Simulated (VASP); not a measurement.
# BeAl15N15 (a cell with a defect) in VASP: a series of runs

BeAl15N15 (a cell with a defect) is run at these levels: PBE; tasks: single point.

Program: VASP 6.6.1. These are calculated values, not measurements. Logs are shortened: lines on timing, memory, paths and dates and some standing lists are left out, and cuts for length are marked.

### Step 1. The cell of the first run

The cell holds a defect, 31 atoms: a = 6.260 Å, b = 6.260 Å, c = 10.035 Å, α = 90.00°, β = 90.00°, γ = 120.00°.

### Step 2. Single point, PBE

File INCAR:

```
SYSTEM = BeAl15N15
ALGO     = Normal         ! electronic algorithm
EDIFF    = 1E-6           ! SCF threshold, eV
ENCUT    = 520            ! plane-wave cutoff, eV
GGA      = PE             ! functional
GGA_COMPAT= .False.      
ISIF     = 2              ! what is computed and relaxed
ISMEAR   = -1             ! smearing method
LASPH    = .True.         ! aspherical terms in the spheres
LCHARG   = .False.        ! write CHGCAR
LREAL    = Auto         
LWAVE    = .False.        ! write WAVECAR
NBANDS   = 82             ! bands
NELM     = 120            ! most SCF steps
PREC     = Accurate       ! precision mode
SIGMA    = 0.01           ! smearing width, eV
```

File KPOINTS:

```
Automatic mesh
0
Gamma
  1 1 1
  0.25 0.25 0.25
```

File POSCAR:

```
BeAl15N15
1.0
    6.2595139100      0.0000000600      0.0000000000
   -3.1297570100      5.4208980300      0.0000000000
    0.0000000000      0.0000000000     10.0348065900
Al Be N
15 1 15
Direct
    0.3357258974      0.1662189502      0.2526859862
    0.3459394039      0.1545642391      0.7442447379
    0.1714514798      0.3309176782      1.0022765172
    0.3293960788      0.6681922368      0.2545130269
    0.1612241948      0.8480808834      0.5014498242
    0.3418133443      0.6488306845      0.7433511481
    0.1695929535      0.8312969484      0.9979383170
    0.8334183016      0.1715361449      0.2543732136
    0.6520323303      0.3389047259      0.5007045183
    0.8529554071      0.1595182097      0.7425905954
    0.6701659456      0.3318970307      0.9976066714
    0.8304844075      0.6699841853      0.2527417920
    0.6577744173      0.8428175434      0.4997090831
    0.8397366965      0.6606111994      0.7504252257
    0.6702403887      0.8324371598      1.0013024078
    0.1313780147      0.3688875867      0.4961125016
    0.1694848271      0.3329512896      0.1929137331
    0.3349706002      0.1664078488      0.9356673610
    0.2018684340      0.2950951999      0.6417537740
    0.3167406221      0.6712448677      0.4416566438
    0.1643954083      0.8327622038      0.1891393703
    0.3355091805      0.6620834703      0.9372846318
    0.1740113828      0.8166936484      0.6913123774
    0.8292395363      0.1833769875      0.4413677494
    0.6683042825      0.3354717152      0.1890143057
    0.8408139036      0.1674290762      0.9369885623
    0.6838258492      0.3269194420      0.6908162044
    0.8247522305      0.6763502892      0.4431786463
    0.6653822757      0.8358238681      0.1918956766
    0.8351106944      0.6663801698      0.9401048157
    0.6750559412      0.8251704671      0.6887268766
```

Potentials or basis: VASP PAW PBE potentials, release 64 (Al, Be, N).

The run is started by

```bash
$ cat potpaw_PBE.64/Al/POTCAR potpaw_PBE.64/Be/POTCAR potpaw_PBE.64/N/POTCAR > POTCAR
$ mpirun -np 1 vasp_std > vasp.out
```

OUTCAR:

```text
SYSTEM = BeAl15N15
   EDIFF = 1E-6
   ENCUT = 520
   GGA = PE
   ISIF = 2
   ISMEAR = -1
   LASPH = .True.
   LREAL = Auto
   NELM = 120
   PREC = Accurate

 ion  position               nearest neighbor table
   1  0.336  0.166  0.253-  17 1.90  25 1.91  21 1.92   9 3.02   5 3.04   3 3.08   4 3.10   8 3.10
                            12 3.13  12 3.13   7 3.14  11 3.14   8 3.16   4 3.16
   2  0.346  0.155  0.744-  19 1.85  23 1.91  27 1.91  18 1.92   5 2.96   9 2.96   7 3.09  11 3.09
                            10 3.10   6 3.11  14 3.13  14 3.13   6 3.15  10 3.16   3 3.21
   3  0.171  0.331  0.002-  18 1.90  26 1.91  22 1.91  17 1.91   1 3.08   6 3.12  11 3.12   7 3.12
                             4 3.12   8 3.12  10 3.13  15 3.13  15 3.13   7 3.14  11 3.14   2 3.21
   4  0.329  0.668  0.255-  20 1.88  21 1.90  17 1.92  29 1.93  13 3.04   1 3.10   8 3.11   7 3.11
                             5 3.11   3 3.12  12 3.13  12 3.13  15 3.14   8 3.15   1 3.16
   5  0.161  0.848  0.501-  20 1.90  28 1.92  23 1.92   2 2.96   1 3.04  14 3.05   9 3.07  12 3.07
                             4 3.11  13 3.12  13 3.14   6 3.18   9 3.19
   6  0.342  0.649  0.743-  31 1.89  23 1.89  22 1.95  19 2.18  13 2.99  10 3.06  14 3.08   2 3.11
                             3 3.12  15 3.14   2 3.15  14 3.18   5 3.18   7 3.20  10 3.20
   7  0.170  0.831  0.998-  30 1.90  22 1.92  21 1.92  18 1.92  14 3.06   2 3.09   4 3.11   3 3.12
                            11 3.13  15 3.13  15 3.13  11 3.13   1 3.14   3 3.14  12 3.15   6 3.20
   8  0.833  0.172  0.254-  24 1.88  25 1.90  17 1.92  29 1.92  13 3.04   1 3.10   4 3.11   9 3.11
                            11 3.12   3 3.12  12 3.13  12 3.13  15 3.14   4 3.15   1 3.16
   9  0.652  0.339  0.501-  24 1.90  28 1.92  27 1.92   2 2.96   1 3.02  14 3.06  12 3.07   5 3.07
                             8 3.11  13 3.12  13 3.14  10 3.19   5 3.19
  10  0.853  0.160  0.743-  31 1.89  27 1.90  26 1.95  19 2.16  13 2.99   6 3.06  14 3.08   2 3.10
                             3 3.13  15 3.15   2 3.16  14 3.18   9 3.19   6 3.20  11 3.20
  11  0.670  0.332  0.998-  30 1.90  26 1.92  18 1.92  25 1.92  14 3.05   2 3.09   8 3.12   3 3.12
                             7 3.13  15 3.13  15 3.13   7 3.13   1 3.14   3 3.14  12 3.15  10 3.20
  12  0.830  0.670  0.253-  29 1.90  28 1.91  21 1.92  25 1.92   9 3.07  15 3.07   5 3.07  13 3.11
                             1 3.13   4 3.13   8 3.13   8 3.13   4 3.13   1 3.13  11 3.15   7 3.15
  13  0.658  0.843  0.500-  28 1.89  31 1.91  24 1.94  20 1.94  10 2.99   6 2.99   4 3.04   8 3.04
                            12 3.11   9 3.12   5 3.12   5 3.14   9 3.14  14 3.20
  14  0.840  0.661  0.750-  31 1.89  30 1.90  27 1.91  23 1.91   5 3.05  11 3.05   9 3.06   7 3.06
                             6 3.08  10 3.08  15 3.12   2 3.13   2 3.13  10 3.18   6 3.18  13 3.20
  15  0.670  0.832  0.001-  30 1.90  29 1.91  22 1.92  26 1.93  12 3.07  14 3.12  11 3.13   3 3.13
                             7 3.13   7 3.13   3 3.13  11 3.13   8 3.14   4 3.14   6 3.14  10 3.15
  16  0.131  0.369  0.496-  19 1.66  24 1.74  20 1.74
  17  0.169  0.333  0.193-   1 1.90   3 1.91   4 1.92   8 1.92
  18  0.335  0.166  0.936-   3 1.90  11 1.92   7 1.92   2 1.92
  19  0.202  0.295  0.642-  16 1.66   2 1.85  10 2.16   6 2.18
  20  0.317  0.671  0.442-  16 1.74   4 1.88   5 1.90  13 1.94
  21  0.164  0.833  0.189-   4 1.90   1 1.92   7 1.92  12 1.92
  22  0.336  0.662  0.937-   3 1.91   7 1.92  15 1.92   6 1.95
  23  0.174  0.817  0.691-   6 1.89   2 1.91  14 1.91   5 1.92
  24  0.829  0.183  0.441-  16 1.74   8 1.88   9 1.90  13 1.94
  25  0.668  0.335  0.189-   8 1.90   1 1.91  11 1.92  12 1.92
  26  0.841  0.167  0.937-   3 1.91  11 1.92  15 1.93  10 1.95
  27  0.684  0.327  0.691-  10 1.90  14 1.91   2 1.91   9 1.92
  28  0.825  0.676  0.443-  13 1.89  12 1.91   5 1.92   9 1.92
  29  0.665  0.836  0.192-  12 1.90  15 1.91   8 1.92   4 1.93
  30  0.835  0.666  0.940-  15 1.90  11 1.90   7 1.90  14 1.90
  31  0.675  0.825  0.689-   6 1.89  14 1.89  10 1.89  13 1.91

[... 47 lines left out ...]
   NFREE  =      0    steps in history (QN), initial steepest desc. (CG)
   ISIF   =      2    stress and relaxation
   ISYM   =      2    0-nonsym 1-usesym 2-fastsym
   POTIM  = 0.5000    time-step for ionic-motion
   TEBEG  =    0.0;   TEEND  =   0.0 temperature during run
   PSTRESS=    0.0 pullay stress
   NELECT =     122.0000    total number of electrons
   NUPDOWN=      -1.0000    fix difference up-down
   EMIN   =  10.00;   EMAX   =-10.00  energy-range for DOS
   EFERMI =   0.00;   METHOD = LEGACY
   ISMEAR =    -1;   SIGMA  =   0.01  broadening in eV -4-tet -1-fermi 0-gaus
   EFERMI_NEDOS =   21; number of points for ismear=-14 and -15
   IALGO  =     38    algorithm
   IMIX   =      4    mixing-type and parameters
     AMIX     =   0.40;   BMIX     =  1.00
     AMIX_MAG =   1.60;   BMIX_MAG =  1.00
  volume/ion in A,a.u.               =      10.98        74.12
  Fermi-wavevector in a.u.,A,eV,Ry     =   1.162754  2.197286 18.395032  1.351997
  Thomas-Fermi vector in A             =   2.299311
   LORBIT       =      0    0 simple, 1 ext, 2 COOP (PROOUT), +10 PAW based schemes
   GGA     = PE    functional components
[... 5 lines left out ...]
 non-spin polarized calculation
  energy-cutoff  :      520.00
  volume of cell :      340.50
 maximum number of plane-waves:      9148
 NGX is ok and might be reduce to    48
   NGX = 23   NGY = 23   NGZ = 37

 number of electron     121.9999998 magnetization

 Free energy of the ion-electron system (eV)
  ---------------------------------------------------
  ext. energy  EPLUGINS =         0.00000000
  ---------------------------------------------------
  free energy    TOTEN  =      -225.95479590 eV

  energy without entropy =     -225.95479590  energy(sigma->0) =     -225.95479590

 E-fermi :   6.8868     XC(G=0): -10.6717

 val. band max:        6.5904171756   @ k =  -0.2500  -0.2500   0.2500
 cond. band min:       9.2531361334   @ k =  -0.2500  -0.2500   0.2500
 fundamental gap:      2.6627189578
 Fermi energy:         6.8868069327

 k-point     1 :       0.2500    0.2500    0.2500
  band No.  band energies     occupation
      1      -8.8540      2.00000
      2      -8.4630      2.00000
      3      -8.2633      2.00000
      4      -8.1655      2.00000
      5      -7.9364      2.00000
      6      -7.7972      2.00000
[... 445 lines left out ...]
     72      12.3232      0.00000
     73      12.3963      0.00000
 [bands above 73 left out]

------------------------ aborting loop because EDIFF is reached ----------------------------------------

  FORCE on cell =-STRESS in cart. coord.  units (eV):
  Direction    XX          YY          ZZ          XY          YZ          ZX
  --------------------------------------------------------------------------------------
  -------------------------------------------------------------------------------------
  Total       -7.0309481    -12.2381096     -5.0892639     -4.3445518     -0.8823960      1.4809655
  in kB      -33.0829037    -57.5842966    -23.9466461    -20.4425330     -4.1519608      6.9684256
  external PRESSURE =     -38.2046155 kB  Pullay stress =       0.0000000 kB

 VOLUME and BASIS-vectors are now :
 -----------------------------------------------------------------------------
  energy-cutoff  :      520.00
  volume of cell :      340.50
      direct lattice vectors                 reciprocal lattice vectors
     6.259513910  0.000000060  0.000000000     0.159756813  0.092235641  0.000000000
    -3.129757010  5.420898030  0.000000000    -0.000000002  0.184471279  0.000000000
     0.000000000  0.000000000 10.034806590     0.000000000  0.000000000  0.099653141

 POSITION                                       TOTAL-FORCE (eV/Angst)
 -----------------------------------------------------------------------------------
      1.58126      0.90106      2.53565         0.142076     -0.132303      0.092160
      1.68166      0.83788      7.46835         0.180879     -0.084835      0.097000
      0.03751      1.79387      0.02284        -0.102259      0.065266     -0.022971
     -0.02942      3.62220      2.55399         0.130598     -0.064887     -0.033686
     -1.64510      4.59736      5.03195         0.534437     -0.288633     -0.220818
      0.10890      3.51724      7.45938         0.146398     -0.338940     -0.431149
[... 23 lines left out ...]
      3.14178      3.61238      9.43377         0.180749     -0.098599     -0.063895
      1.64294      4.47317      6.91124        -0.140581      0.098100      0.036103
 -----------------------------------------------------------------------------------
    total drift:                                0.007319     -0.007140      0.011364

  FREE ENERGIE OF THE ION-ELECTRON SYSTEM (eV)
  ---------------------------------------------------
  free  energy   TOTEN  =      -225.9547958974 eV

  energy  without entropy=     -225.9547958974  energy(sigma->0) =     -225.95479590
```

It took 6.2 min on 1 thread of Intel Xeon 8481C, shared host; peak memory 0.47 GiB.

Results:

| Item | Value |
| --- | --- |
| Free energy | -225.9548 eV |
| Pressure | -3.8 GPa |
| Largest force | 4.081 eV/Å |
| Band gap on the k mesh | 2.66 eV |

Forces in eV/Å, atoms in the order of the input:
```
Al   0.142 -0.132  0.092
Al   0.181 -0.085  0.097
Al  -0.102  0.065 -0.023
Al   0.131 -0.065 -0.034
Al   0.534 -0.289 -0.221
Al   0.146 -0.339 -0.431
Al  -0.085  0.019 -0.038
Al   0.147 -0.073 -0.034
Al   0.522 -0.297 -0.184
Al   0.345  0.024 -0.412
Al  -0.044  0.052 -0.010
Al   0.135 -0.073 -0.194
Al  -0.124  0.062 -0.077
Al   0.119 -0.054 -0.074
Al  -0.140  0.075 -0.166
Be  -0.212  0.115  0.254
N   -0.108  0.014  0.043
N    0.181 -0.096 -0.043
N   -2.284  1.385  3.085
N    0.378 -0.379 -0.029
N   -0.063  0.112 -0.022
N    0.138 -0.200 -0.181
N   -0.183  0.257 -0.325
N    0.509 -0.107 -0.014
N   -0.143  0.101 -0.044
N    0.218 -0.078 -0.192
N   -0.314 -0.020 -0.304
N    0.089 -0.080 -0.370
N   -0.155  0.084 -0.123
N    0.181 -0.099 -0.064
N   -0.141  0.098  0.036
```

Stress tensor (GPa, compression positive):
```
-3.31 -2.04  0.70
-2.04 -5.76 -0.42
 0.70 -0.42 -2.39
```

Caveat: the k points lie up to 0.58 Å⁻¹ apart.

### Step 3. Single point, PBE

File INCAR:

```
PREC = Accurate
ENCUT = 520
EDIFF = 1E-6
ISMEAR = -1
SIGMA = 0.01
LREAL = Auto
LASPH = True
NELM = 120
ALGO = Normal
ISIF = 2
LWAVE = False
LCHARG = False
GGA = PE
NBANDS = 82
NELECT = 120.0
GGA_COMPAT = False
```

KPOINTS is that of step 2.

File POSCAR:

```
BeAl15N15
1.0
    6.2595139102      0.0000000601      0.0000000000
   -3.1297570100      5.4208980298      0.0000000000
    0.0000000000      0.0000000000     10.0348065900
Al Be N
15 1 15
Direct
    0.3341390913      0.1667853320      0.1927543175
    0.3291907426      0.1710169432      0.7519845068
    0.1613476564      0.3393672013      0.9960791241
    0.3340271212      0.6627989748      0.2525882182
    0.1455777265      0.7836515657      0.5098784088
    0.3373937425      0.6668278411      0.7497434887
    0.1620739716      0.8240830301      0.9960786859
    0.8379925812      0.1666830998      0.2525279085
    0.7168474539      0.3549541993      0.5098998210
    0.8333251326      0.1628751516      0.7498345925
    0.6766423472      0.3387079996      0.9962050057
    0.8325756562      0.6679718862      0.2477701899
    0.6663913077      0.8340698484      0.5035356368
    0.8295784012      0.6710829976      0.7528064875
    0.6653726340      0.8351123200      1.0018567131
    0.1357275617      0.3645126990      0.5215099183
    0.1666424934      0.3345316346      0.1880593478
    0.3318220869      0.1688290538      0.9478425702
    0.1664115857      0.3331535854      0.6832914114
    0.3266097818      0.6517958823      0.4436567699
    0.1665988590      0.8271412096      0.1914671778
    0.3332395426      0.6692294498      0.9376795691
    0.1688527758      0.8372769017      0.6899038519
    0.8484696742      0.1737083263      0.4436306588
    0.6736621884      0.3339440925      0.1914268928
    0.8312585144      0.1673502453      0.9378288746
    0.6629771850      0.3317639561      0.6899245877
    0.8325866718      0.6677347173      0.4396682382
    0.6673084925      0.8332447930      0.1928984874
    0.8309550718      0.6697666429      0.9401959688
    0.6674500765      0.8329486975      0.6899380959
```

Potentials or basis: VASP PAW PBE potentials, release 64 (Al, Be, N).

The run is started by

```bash
$ cat potpaw_PBE.64/Al/POTCAR potpaw_PBE.64/Be/POTCAR potpaw_PBE.64/N/POTCAR > POTCAR
$ mpirun -np 1 vasp_std > vasp.out
```

Wall time 8.8 min (1 thread of Intel Xeon 8481C, shared host); peak memory 0.48 GiB.

It converged, with:

| Property | Result |
| --- | --- |
| Free energy | -241.2463 eV |
| Largest force | 0.281 eV/Å |

Forces in eV/Å, atoms in the order of the input:
```
Al   0.172 -0.119  0.002
Al   0.132 -0.066  0.006
Al  -0.148  0.076 -0.009
Al   0.107 -0.067 -0.009
Al  -0.017  0.061  0.062
Al   0.098 -0.064 -0.014
Al  -0.090  0.072  0.030
Al   0.129 -0.065 -0.007
Al  -0.062 -0.028  0.073
Al   0.081 -0.047 -0.006
Al  -0.105  0.036  0.005
Al   0.102 -0.054  0.003
Al  -0.092  0.050 -0.002
Al   0.109 -0.073  0.000
Al  -0.140  0.086  0.007
Be  -0.091  0.049 -0.173
N   -0.247  0.116  0.069
N    0.171 -0.097 -0.026
N   -0.150  0.126 -0.001
N    0.216 -0.013  0.036
N   -0.108  0.129 -0.053
N    0.188 -0.110  0.029
N   -0.155  0.083  0.027
N    0.120 -0.172  0.030
N   -0.173  0.047 -0.049
N    0.199 -0.108  0.016
N   -0.134  0.077  0.026
N    0.040 -0.011 -0.040
N   -0.169  0.105  0.014
N    0.182 -0.107 -0.034
N   -0.165  0.088 -0.013
```

Levels at points of the mesh, in eV from the Fermi level:
| k point | band 57 | band 58 | band 59 | band 60 | band 61 | band 62 | band 63 | band 64 |
| --- | --- | --- | --- | --- | --- | --- | --- | --- |
| (0.25, 0.25, 0.25) | -0.63 | -0.54 | -0.51 | -0.35 | 2.23 | 4.17 | 4.81 | 5.41 |

Caveat: the k points lie up to 0.58 Å⁻¹ apart; the cell carries a net charge on a neutralising background, which shifts energy and pressure; the cell is charged against a uniform background, so pressure and absolute levels hang on convention.

### Step 4. Single point, PBE

Changes to INCAR since step 3:

```diff
@@ -14,3 +14,2 @@
 NBANDS = 82
-NELECT = 120.0
 GGA_COMPAT = False
```

KPOINTS is that of step 3.

File POSCAR:

```
BeAl15N15
1.0
    6.2595139100      0.0000000600      0.0000000000
   -3.1297570100      5.4208980300      0.0000000000
    0.0000000000      0.0000000000     10.0348065900
Al Be N
15 1 15
Direct
    0.3338230085      0.1678605602      0.2462581593
    0.3389609009      0.1611583496      0.7390720422
    0.1734783332      0.3288919990      0.9976790195
    0.3322945355      0.6676471242      0.2537085271
    0.1557963147      0.8474968474      0.5064032829
    0.3395767711      0.6535077694      0.7496526149
    0.1723315828      0.8303286586      0.9963625019
    0.8335756559      0.1685132140      0.2536274095
    0.6527009244      0.3443674739      0.5059860352
    0.8484747486      0.1617379527      0.7492061688
    0.6708631945      0.3291471173      0.9960569654
    0.8324016515      0.6680977820      0.2521812431
    0.6582623347      0.8420248703      0.4992377237
    0.8395120634      0.6608530413      0.7512059084
    0.6726505719      0.8301943580      1.0010504846
    0.1433356616      0.3573365484      0.4807219707
    0.1694872431      0.3319582807      0.1913574500
    0.3374459049      0.1631744362      0.9356240119
    0.2962733009      0.2047823029      0.5055285276
    0.3159405132      0.6751207938      0.4427511343
    0.1675435726      0.8332510527      0.1898827828
    0.3399397575      0.6635734448      0.9402002834
    0.1706969634      0.8169758895      0.6944678941
    0.8247933122      0.1835887606      0.4425590030
    0.6679349556      0.3327319477      0.1897592129
    0.8396122444      0.1636614348      0.9401712844
    0.6831472886      0.3296108780      0.6943652513
    0.8240333879      0.6768031662      0.4418688054
    0.6675568841      0.8334783158      0.1912224200
    0.8370066486      0.6643297715      0.9404500142
    0.6726692603      0.8278440094      0.6891599692
```

The run is started by

```bash
$ cat potpaw_PBE.64/Al/POTCAR potpaw_PBE.64/Be/POTCAR potpaw_PBE.64/N/POTCAR > POTCAR
$ mpirun -np 1 vasp_std > vasp.out
```

Wall time 5.9 min (1 thread of Intel Xeon 8481C, shared host); peak memory 0.47 GiB.

The run converged. Its results:

```yaml
Free_energy: -225.5646 eV
Pressure: -3.5 GPa
Largest_force: 3.012 eV/Å
Band_gap_on_the_k_mesh: 2.53 eV
```

Forces on the atoms (eV/Å):
```
Al  -0.036 -0.021 -0.005
Al  -0.196  0.140 -0.134
Al  -0.150  0.100 -0.023
Al   0.101 -0.014  0.057
Al  -0.046 -0.108  0.230
Al  -0.371 -0.139  0.159
Al  -0.126  0.073  0.047
Al   0.080 -0.088  0.058
Al   0.101  0.121  0.293
Al  -0.107  0.404  0.185
Al  -0.125  0.054  0.063
Al   0.067 -0.024  0.092
Al  -0.185  0.089 -0.022
Al   0.095 -0.066  0.111
Al  -0.161  0.103  0.065
Be   0.088 -0.067 -0.180
N   -0.245  0.142  0.097
N    0.127 -0.032  0.094
N    1.436 -0.868 -2.501
N    0.286 -0.067  0.188
N   -0.132  0.195  0.166
N    0.074 -0.073  0.173
N   -0.249  0.383  0.092
N    0.206 -0.147  0.210
N   -0.269  0.081  0.159
N    0.068 -0.148  0.143
N   -0.417  0.022  0.088
N    0.149 -0.119 -0.232
N   -0.189  0.103  0.071
N    0.121 -0.054  0.171
N    0.004  0.024  0.085
```

Stress tensor (GPa, compression positive):
```
-4.45 -0.95  0.91
-0.95 -5.63 -0.52
 0.91 -0.52 -0.53
```

Levels at points of the mesh, in eV from the valence-band top:
| k point | band 59 | band 60 | band 61 | band 62 | band 63 | band 64 |
| --- | --- | --- | --- | --- | --- | --- |
| (0.25, 0.25, 0.25) | -1.56 | -1.36 | 0.00 | 2.53 | 3.10 | 3.31 |

Caveat: the k points lie up to 0.58 Å⁻¹ apart.
